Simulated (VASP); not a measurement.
Runs of VASP 6.6.1 on Ca. The structure is that of space group Im-3m (No. 229), or close to it. The cells are those of the table. 

```csv
cell,gap on the mesh (eV),pressure (GPa)
"a = 3.957 Å, angles 109.9, 109.9, 108.7°, 1 atom",none,-1.4
"a = 3.958 Å, angles 108.7, 108.7, 111.1°, 1 atom",none,-1.4
"a = 3.861 Å, angles 110.3, 110.3, 107.8°, 1 atom",none,-0.3
"a = 3.881 Å, angles 110.7, 110.7, 107.0°, 1 atom",none,-0.6
"a = 3.881 Å, angles 108.3, 108.3, 111.9°, 1 atom",none,-0.6
"a = 3.919 Å, angles 109.1, 109.1, 110.3°, 1 atom",none,-1.0
"a = 3.860 Å, angles 109.1, 109.1, 110.3°, 1 atom",none,-0.3
"a = 3.939 Å, angles 108.3, 108.3, 111.9°, 1 atom",none,(a)
```

Alike in all rows: task single point; level r2SCAN; potentials or basis VASP PAW PBE potentials, release 64 (Ca_sv); no spin polarisation; k mesh 16 × 16 × 16; cutoff (eV) 520; smearing gaussian 0.15 eV.

Problem. Fill in the values left out.

Solution. (a) -1.2.

Caveats: the PAW data sets were made with another functional, which shifts forces and pressure a little.

A gap of «none» marks levels without a gap at the run's occupations.

Time and hardware: 8 timed runs behind this (r2SCAN single point) needed 6.4 to 15 min of wall time each (median 7.6 min), on one MPI rank of AMD EPYC 7R43 (Zen 3) or Intel Xeon Platinum 8559C (Emerald Rapids). Launch command: `mpirun -np 1 vasp_std > vasp.out`. The hosts were shared with other jobs, which can slow a run.
